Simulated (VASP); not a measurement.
# Si2Ge (P-3m1) in VASP: a series of runs

Aim: see how the results for Si2Ge move with the level of theory and the settings. Levels: PBEsol, r2SCAN. Tasks: single point.

All numbers are computed with VASP 6.6.1; they aren't measurements. Logs are shortened: lines on timing, memory, paths and dates and some standing lists are left out, and cuts for length are marked.

## 1. The cell of the first run

The structure is trigonal, space group P-3m1 (No. 164). Conventional cell: a = 3.842 Å, b = 3.842 Å, c = 9.574 Å, α = 90.00°, β = 90.00°, γ = 120.00°. Si (site symmetry 3m) has 1 Si at 2.35 Å and 3 Ge at 2.37 Å within 3.1 Å. Within 3.1 Å of Si (site symmetry 3m) lie 4 Si at 2.35 Å. Ge (site symmetry 3m) has 3 Si at 2.37 Å and 1 Ge at 2.45 Å within 3.1 Å.

## 2. Single point, PBEsol

Input file INCAR:

```
  PREC = Accurate
  ENCUT = 410
  EDIFF = 1E-6
  ISMEAR = -1
  SIGMA = 0.05
  LREAL = False
  LASPH = True
  NELM = 120
  ALGO = Normal
  ISIF = 2
  LWAVE = False
  LCHARG = False
  GGA = PS
  NBANDS = 31
  GGA_COMPAT = False
```

Input file KPOINTS:

```
regular mesh
0
Gamma
  6 6 3
```

Input file POSCAR:

```
Si2Ge
1.0
    2.7163950000     -2.7163950000      0.0000000000
    0.0000000000      2.7163950000     -2.7163950000
    5.5277510132      5.5277510132      5.5277510132
Si Ge
4 2
Direct
    0.0000000000      0.0000000000      0.9972630000
    0.0000000000      0.0000000000      0.2424030000
    0.3333330000      0.6666670000      0.3239920000
    0.3333330000      0.6666670000      0.5691320000
    0.6666670000      0.3333330000      0.6553650000
    0.6666670000      0.3333330000      0.9110290000
```

Potentials or basis: VASP PAW PBE potentials, release 64 (Si, Ge_d).

Started as:

```
$ cat potpaw_PBE.64/Si/POTCAR potpaw_PBE.64/Ge_d/POTCAR > POTCAR
$ mpirun -np 1 vasp_std > vasp.out
```

OUTCAR:

```text
PREC = Accurate
   ENCUT = 410
   EDIFF = 1E-6
   ISMEAR = -1
   LREAL = False
   LASPH = True
   NELM = 120
   ISIF = 2
   GGA = PS

 ion  position               nearest neighbor table
   1  0.000  0.000  0.997-   2 2.35   6 2.37   6 2.37   6 2.37
   2  0.000  0.000  0.242-   1 2.35   3 2.35   3 2.35   3 2.35
   3  0.333  0.667  0.324-   4 2.35   2 2.35   2 2.35   2 2.35
   4  0.333  0.667  0.569-   3 2.35   5 2.37   5 2.37   5 2.37
   5  0.667  0.333  0.655-   4 2.37   4 2.37   4 2.37   6 2.45
   6  0.667  0.333  0.911-   1 2.37   1 2.37   1 2.37   5 2.45

  LATTYP: Found a hexagonal cell.
 ALAT       =     3.8415626498
 C/A-ratio  =     2.4923049497

  Lattice vectors:

 A1 = (   2.7163950000,  -2.7163950000,   0.0000000000)
 A2 = (   0.0000000000,   2.7163950000,  -2.7163950000)
 A3 = (   5.5277510132,   5.5277510132,   5.5277510132)

Analysis of symmetry for initial positions (statically):
=====================================================================
 Subroutine PRICEL returns:
 Original cell was already a primitive cell.

 Routine SETGRP: Setting up the symmetry group for a
 hexagonal supercell.

 Subroutine GETGRP returns: Found 12 space group operations
 (whereof  6 operations were pure point group operations)
 out of a pool of 24 trial point group operations.

The static configuration has the point symmetry C_3v.
 The point group associated with its full space group is D_3d.

Analysis of symmetry for dynamics (positions and initial velocities):
=====================================================================
 Subroutine PRICEL returns:
 Original cell was already a primitive cell.

 Routine SETGRP: Setting up the symmetry group for a
 hexagonal supercell.

 Subroutine GETGRP returns: Found 12 space group operations
 (whereof  6 operations were pure point group operations)
 out of a pool of 24 trial point group operations.

The dynamic configuration has the point symmetry C_3v.
 The point group associated with its full space group is D_3d.

 Subroutine INISYM returns: Found 12 space group operations
 (whereof  6 operations are pure point group operations),
 and found     1 'primitive' translations

----------------------------------------------------------------------------------------

                                     Primitive cell

  volume of cell :     122.3645

  direct lattice vectors                    reciprocal lattice vectors
     2.716395000 -2.716395000  0.000000000     0.245423315 -0.122711658 -0.122711658
     0.000000000  2.716395000 -2.716395000     0.122711658  0.122711658 -0.245423315
     5.527751013  5.527751013  5.527751013     0.060301800  0.060301800  0.060301800

  length of vectors
     3.841562650  3.841562650  9.574345606     0.300580947  0.300580947  0.104445781

  position of ions in fractional coordinates (direct lattice)
     0.000000000  0.000000000  0.997263000
     0.000000000  0.000000000  0.242403000
     0.333333000  0.666667000  0.323992000
     0.333333000  0.666667000  0.569132000
     0.666667000  0.333333000  0.655365000
     0.666667000  0.333333000  0.911029000

  ion indices of the primitive-cell ions
   primitive index   ion index
                 1           1
                 2           2
                 3           3
                 4           4
                 5           5
                 6           6

----------------------------------------------------------------------------------------

 KPOINTS: regular mesh

Automatic generation of k-mesh.
 Grid dimensions read from file:
 generate k-points for:    6    6    3

 Generating k-lattice:

  Cartesian coordinates                     Fractional coordinates (reciprocal lattice)
     0.040903886 -0.020451943 -0.020451943     0.166666667  0.000000000  0.000000000
     0.020451943  0.020451943 -0.040903886     0.000000000  0.166666667  0.000000000
     0.020100600  0.020100600  0.020100600     0.000000000  0.000000000  0.333333333

  Length of vectors
     0.050096824  0.050096824  0.034815260

  Shift w.r.t. Gamma in fractional coordinates (k-lattice)
     0.000000000  0.000000000  0.000000000

 Subroutine IBZKPT returns following result:
 ===========================================

 Found     17 irreducible k-points:

 Following reciprocal coordinates:
            Coordinates               Weight
  0.000000  0.000000  0.000000      1.000000
  0.166667  0.000000  0.000000      6.000000
  0.333333  0.000000  0.000000      6.000000
  0.500000  0.000000  0.000000      3.000000
  0.166667  0.166667  0.000000      6.000000
  0.333333  0.166667  0.000000     12.000000
[... 9 lines left out ...]
 -0.166667  0.500000  0.333333     12.000000
  0.333333  0.333333  0.333333      4.000000
   k-points           NKPTS =     17   k-points in BZ     NKDIM =     17   number of bands    NBANDS=     31
   number of dos      NEDOS =    301   number of ions     NIONS =      6
   total plane-waves  NPLWV =  50176
   dimension x,y,z NGX =    28 NGY =   28 NGZ =   64
   dimension x,y,z NGXF=    56 NGYF=   56 NGZF=  128
   ions per type =               4   2
   NGX,Y,Z   is equivalent  to a cutoff of  12.12, 12.12, 11.11 a.u.
   NGXF,Y,Z  is equivalent  to a cutoff of  24.23, 24.23, 22.23 a.u.
 SYSTEM =  unknown system
   PREC   = accura    normal or accurate (medium, high low for compatibility)
   ISTART =      0    job   : 0-new  1-cont  2-samecut
   ICHARG =      2    charge: 1-file 2-atom 10-const
   ISPIN  =      1    spin polarized calculation?
   LNONCOLLINEAR =      F non collinear calculations
   LSORBIT =      F    spin-orbit coupling
   LASPH  =      T    aspherical Exc in radial PAW
   ENCUT  =  410.0 eV  30.13 Ry    5.49 a.u.   6.34  6.34 15.81*2*pi/ulx,y,z
   NELM   =    120;   NELMIN=  2; NELMDL= -5     # of ELM steps
   EDIFF  = 0.1E-05   stopping-criterion for ELM
   LREAL  =      F    real-space projection
   EDIFFG = 0.1E-04   stopping-criterion for IOM
   NSW    =      0    number of steps for IOM
   IBRION =     -1    ionic relax: 0-MD 1-quasi-New 2-CG
   NFREE  =      0    steps in history (QN), initial steepest desc. (CG)
   ISIF   =      2    stress and relaxation
   ISYM   =      2    0-nonsym 1-usesym 2-fastsym
   POTIM  = 0.5000    time-step for ionic-motion
   TEBEG  =    0.0;   TEEND  =   0.0 temperature during run
   PSTRESS=    0.0 pullay stress
   NELECT =      44.0000    total number of electrons
   NUPDOWN=      -1.0000    fix difference up-down
   EMIN   =  10.00;   EMAX   =-10.00  energy-range for DOS
   EFERMI =   0.00;   METHOD = LEGACY
   ISMEAR =    -1;   SIGMA  =   0.05  broadening in eV -4-tet -1-fermi 0-gaus
   EFERMI_NEDOS =   21; number of points for ismear=-14 and -15
   IALGO  =     38    algorithm
   IMIX   =      4    mixing-type and parameters
     AMIX     =   0.40;   BMIX     =  1.00
     AMIX_MAG =   1.60;   BMIX_MAG =  1.00
  volume/ion in A,a.u.               =      20.39       137.63
  Fermi-wavevector in a.u.,A,eV,Ry     =   1.164145  2.199916 18.439083  1.355234
  Thomas-Fermi vector in A             =   2.300687
   LORBIT       =      0    0 simple, 1 ext, 2 COOP (PROOUT), +10 PAW based schemes
   GGA     = PS    functional components
   LHFCALC =     F    Hartree Fock is set to
   AEXX    =    0.0000 exact exchange contribution
   IVDW    =     0    specifies the selected vdW correction
   LEPSILON=     F    determine dielectric tensor
   LRPA    =     F    only Hartree local field effects (RPA)
 non-spin polarized calculation
  energy-cutoff  :      410.00
  volume of cell :      122.36
 maximum number of plane-waves:      2319
 NGX is ok and might be reduce to    28
   NGX = 13   NGY = 13   NGZ = 31

 number of electron      44.0000013 magnetization

 Free energy of the ion-electron system (eV)
  ---------------------------------------------------
  ext. energy  EPLUGINS =         0.00000000
  ---------------------------------------------------
  free energy    TOTEN  =       -32.72850337 eV

  energy without entropy =      -32.72787528  energy(sigma->0) =      -32.72818932

 E-fermi :   5.9521     XC(G=0):  -9.8652

 val. band max:        5.7807851063   @ k =   0.0000   0.0000   0.0000
 cond. band min:       6.1771790876   @ k =   0.5000   0.0000   0.0000
 fundamental gap:      0.3963939813
 Fermi energy:         5.9520756947

 k-point     1 :       0.0000    0.0000    0.0000
  band No.  band energies     occupation
      1     -18.6888      2.00000
      2     -18.5958      2.00000
      3     -18.5958      2.00000
      4     -18.5556      2.00000
      5     -18.5556      2.00000
      6     -18.5369      2.00000
[... 23 lines left out ...]
     30       9.1562      0.00000
     31       9.5035      0.00000

 k-point     2 :       0.1667    0.0000    0.0000
  band No.  band energies     occupation
      1     -18.6873      2.00000
      2     -18.5976      2.00000
      3     -18.5961      2.00000
      4     -18.5562      2.00000
      5     -18.5527      2.00000
      6     -18.5373      2.00000
[... 23 lines left out ...]
     30       9.9670      0.00000
     31      10.3915      0.00000

 k-point     3 :       0.3333    0.0000    0.0000
  band No.  band energies     occupation
      1     -18.6845      2.00000
      2     -18.6007      2.00000
      3     -18.5965      2.00000
      4     -18.5575      2.00000
      5     -18.5470      2.00000
      6     -18.5382      2.00000
[... 23 lines left out ...]
     30      10.8108      0.00000
     31      10.9156      0.00000

 k-point     4 :       0.5000    0.0000    0.0000
  band No.  band energies     occupation
      1     -18.6832      2.00000
      2     -18.6024      2.00000
      3     -18.5967      2.00000
      4     -18.5580      2.00000
      5     -18.5441      2.00000
      6     -18.5387      2.00000
[... 397 lines left out ...]
     30      10.4322      0.00000
     31      12.0336      0.00000

 k-point    16 :      -0.1667    0.5000    0.3333
  band No.  band energies     occupation
      1     -18.6831      2.00000
      2     -18.6014      2.00000
      3     -18.5977      2.00000
      4     -18.5558      2.00000
      5     -18.5468      2.00000
      6     -18.5361      2.00000
[... 23 lines left out ...]
     30      10.5869      0.00000
     31      11.8812      0.00000

 k-point    17 :       0.3333    0.3333    0.3333
  band No.  band energies     occupation
      1     -18.6822      2.00000
      2     -18.6000      2.00000
      3     -18.6000      2.00000
      4     -18.5509      2.00000
      5     -18.5509      2.00000
      6     -18.5313      2.00000
[... 23 lines left out ...]
     30      11.8907      0.00000
     31      11.8914      0.00000

------------------------ aborting loop because EDIFF is reached ----------------------------------------

  FORCE on cell =-STRESS in cart. coord.  units (eV):
  Direction    XX          YY          ZZ          XY          YZ          ZX
  --------------------------------------------------------------------------------------
  -------------------------------------------------------------------------------------
  Total        1.4657227      1.4657227      1.4657227     -0.7708462     -0.7708462     -0.7708462
  in kB       19.1914070     19.1914070     19.1914070    -10.0930577    -10.0930577    -10.0930577
  external PRESSURE =      19.1914070 kB  Pullay stress =       0.0000000 kB

 VOLUME and BASIS-vectors are now :
 -----------------------------------------------------------------------------
  energy-cutoff  :      410.00
  volume of cell :      122.36
      direct lattice vectors                 reciprocal lattice vectors
     2.716395000 -2.716395000  0.000000000     0.245423315 -0.122711658 -0.122711658
     0.000000000  2.716395000 -2.716395000     0.122711658  0.122711658 -0.245423315
     5.527751013  5.527751013  5.527751013     0.060301800  0.060301800  0.060301800

 POSITION                                       TOTAL-FORCE (eV/Angst)
 -----------------------------------------------------------------------------------
      5.51262      5.51262      5.51262        -0.006165     -0.006165     -0.006165
      1.33994      1.33994      1.33994        -0.000039     -0.000039     -0.000039
      2.69641      2.69641     -0.01998         0.000039      0.000039      0.000039
      4.05148      4.05149      1.33509         0.006165      0.006165      0.006165
      5.43363      2.71723      2.71723         0.000468      0.000468      0.000468
      6.84687      4.13047      4.13048        -0.000468     -0.000468     -0.000468
 -----------------------------------------------------------------------------------
    total drift:                               -0.001709      0.001065     -0.001709

  FREE ENERGIE OF THE ION-ELECTRON SYSTEM (eV)
  ---------------------------------------------------
  free  energy   TOTEN  =       -32.7285033678 eV

  energy  without entropy=      -32.7278752786  energy(sigma->0) =      -32.72818932
```

It took 35 s on 1 thread of Intel Xeon 8481C, shared host; peak memory 0.22 GiB.

Results:

- Free energy: -32.7285 eV
- Pressure: 1.9 GPa
- Largest force: 0.011 eV/Å
- Band gap on the k mesh: 0.40 eV (least direct gap 1.36 eV)

Forces in eV/Å, atoms in the order of the input:
```
Si  -0.006 -0.006 -0.006
Si   0.000  0.000  0.000
Si   0.000  0.000  0.000
Si   0.006  0.006  0.006
Ge   0.000  0.000  0.000
Ge   0.000  0.000  0.000
```

Stress tensor (GPa, compression positive):
```
 1.92 -1.01 -1.01
-1.01  1.92 -1.01
-1.01 -1.01  1.92
```

Levels at points of the mesh, in eV from the valence-band top:
```
           k point  band 18  band 19  band 20  band 21  band 22  band 23  band 24  band 25  band 26  band 27
(0.00, 0.00, 0.00)    -0.97    -0.97    -0.22     0.00     0.00     1.36     1.49     2.15     2.45     2.45
(0.50, 0.00, 0.00)    -3.18    -3.04    -3.00    -1.98    -1.91     0.40     0.56     1.79     1.94     3.71
```

Caveat: the PAW data sets were made with another functional, which shifts forces and pressure a little.

## 3. Single point, r2SCAN

POSCAR: that of step 2 with these lines changed.

```diff
@@ -4,3 +4,3 @@
     0.0000000000      2.7163950000     -2.7163950000
-    5.5277510132      5.5277510132      5.5277510132
+    5.5277510000      5.5277510000      5.5277510000
 Si Ge
```

Input file INCAR.step1:

```
SYSTEM = Si2Ge
PREC     = Accurate       ! precision mode
ENCUT    = 450            ! plane-wave cutoff, eV
ISMEAR   = -1             ! smearing method
SIGMA    = 0.05           ! smearing width, eV
LREAL    = .False.        ! projectors in reciprocal space
LASPH    = .True.         ! aspherical terms in the spheres
NELM     = 120            ! most SCF steps
NBANDS   = 31             ! bands
GGA      = PE             ! functional
ALGO     = Normal         ! electronic algorithm
EDIFF    = 1E-5           ! SCF threshold, eV
LWAVE    = .True.         ! write WAVECAR
LCHARG   = .False.        ! write CHGCAR
GGA_COMPAT= .False.
```

Input file INCAR.step2:

```
SYSTEM = Si2Ge
PREC     = Accurate       ! precision mode
ENCUT    = 450            ! plane-wave cutoff, eV
EDIFF    = 1E-6           ! SCF threshold, eV
ISMEAR   = -1             ! smearing method
SIGMA    = 0.05           ! smearing width, eV
LREAL    = .False.        ! projectors in reciprocal space
LASPH    = .True.         ! aspherical terms in the spheres
NELM     = 120            ! most SCF steps
ALGO     = Normal         ! electronic algorithm
ISIF     = 2              ! what is computed and relaxed
LWAVE    = .False.        ! write WAVECAR
LCHARG   = .True.         ! write CHGCAR
METAGGA  = R2SCAN         ! meta-GGA
LMIXTAU  = .True.       
LELF     = .True.         ! ELF
LVHAR    = .True.       
NBANDS   = 31             ! bands
ISTART   = 1            
GGA_COMPAT= .False.
```

Input file KPOINTS:

```
regular mesh
0
Gamma
  4 4 2
  0 0 0
```

Potentials or basis: VASP PAW PBE potentials, release 64 (Si, Ge_d).

Started as:

```
$ cat potpaw_PBE.64/Si/POTCAR potpaw_PBE.64/Ge_d/POTCAR > POTCAR
$ cp INCAR.step1 INCAR
$ mpirun -np 1 vasp_std > vasp.out
$ cp INCAR.step2 INCAR
$ mpirun -np 1 vasp_std > vasp.out
```

OUTCAR:

```text
SYSTEM = Si2Ge
   PREC = Accurate
   ENCUT = 450
   EDIFF = 1E-6
   ISMEAR = -1
   LREAL = .False.
   LASPH = .True.
   NELM = 120
   ISIF = 2
   METAGGA = R2SCAN
   ISTART = 1

 ion  position               nearest neighbor table
   1  0.000  0.000  0.997-   2 2.35   6 2.37   6 2.37   6 2.37
   2  0.000  0.000  0.242-   1 2.35   3 2.35   3 2.35   3 2.35
   3  0.333  0.667  0.324-   4 2.35   2 2.35   2 2.35   2 2.35
   4  0.333  0.667  0.569-   3 2.35   5 2.37   5 2.37   5 2.37
[... 464 lines left out ...]
  -------------------------------------------------------------------------------------
  Total        1.9205650      1.9205650      1.9205650     -1.2040626     -1.2040626     -1.2040626
  in kB       25.1468744     25.1468744     25.1468744    -15.7653671    -15.7653671    -15.7653671
  external PRESSURE =      25.1468744 kB  Pullay stress =       0.0000000 kB

 VOLUME and BASIS-vectors are now :
 -----------------------------------------------------------------------------
  energy-cutoff  :      450.00
  volume of cell :      122.36
      direct lattice vectors                 reciprocal lattice vectors
     2.716395000 -2.716395000  0.000000000     0.245423315 -0.122711658 -0.122711658
     0.000000000  2.716395000 -2.716395000     0.122711658  0.122711658 -0.245423315
     5.527751000  5.527751000  5.527751000     0.060301800  0.060301800  0.060301800

 POSITION                                       TOTAL-FORCE (eV/Angst)
 -----------------------------------------------------------------------------------
      5.51262      5.51262      5.51262        -0.013712     -0.013712     -0.013712
      1.33994      1.33994      1.33994         0.003685      0.003685      0.003685
      2.69641      2.69641     -0.01998        -0.003685     -0.003685     -0.003685
      4.05148      4.05149      1.33509         0.013712      0.013712      0.013712
      5.43363      2.71723      2.71723        -0.025935     -0.025935     -0.025935
      6.84687      4.13047      4.13048         0.025935      0.025935      0.025935
 -----------------------------------------------------------------------------------
    total drift:                               -0.001484      0.001274     -0.001485

  FREE ENERGIE OF THE ION-ELECTRON SYSTEM (eV)
  ---------------------------------------------------
  free  energy   TOTEN  =       -62.4425496342 eV

  energy  without entropy=      -62.4424370018  energy(sigma->0) =      -62.44249332
```

Run time: 1.7 min. Hardware: 1 thread of Intel Xeon (Emerald Rapids), shared host; peak memory 0.23 GiB.

Results:

* Free energy: -62.4425 eV
* Pressure: 2.5 GPa
* Largest force: 0.045 eV/Å
* Band gap on the k mesh: 0.70 eV (least direct gap 1.76 eV)

Forces on the atoms (eV/Å):
```
Si  -0.014 -0.014 -0.014
Si   0.004  0.004  0.004
Si  -0.004 -0.004 -0.004
Si   0.014  0.014  0.014
Ge  -0.026 -0.026 -0.026
Ge   0.026  0.026  0.026
```

Stress tensor (GPa, compression positive):
```
 2.51 -1.58 -1.58
-1.58  2.51 -1.58
-1.58 -1.58  2.51
```

Levels at points of the mesh, in eV from the valence-band top:
| k point | band 18 | band 19 | band 20 | band 21 | band 22 | band 23 | band 24 | band 25 | band 26 | band 27 |
| --- | --- | --- | --- | --- | --- | --- | --- | --- | --- | --- |
| (0.00, 0.00, 0.00) | -1.03 | -1.03 | -0.22 | 0.00 | 0.00 | 1.76 | 1.91 | 2.46 | 2.67 | 2.67 |
| (0.50, 0.00, 0.00) | -3.27 | -3.19 | -3.07 | -2.08 | -2.00 | 0.70 | 0.89 | 2.14 | 2.29 | 4.10 |
| (0.00, 0.00, 0.50) | -1.40 | -0.62 | -0.62 | -0.40 | -0.40 | 1.60 | 2.43 | 2.45 | 3.16 | 3.16 |
| (0.50, 0.00, 0.50) | -4.04 | -2.96 | -2.78 | -1.53 | -1.46 | 1.08 | 1.28 | 1.42 | 2.70 | 2.95 |

Caveat: the k points lie up to 0.47 Å⁻¹ apart; the PAW data sets were made with another functional, which shifts forces and pressure a little. A k mesh can miss the band edges.
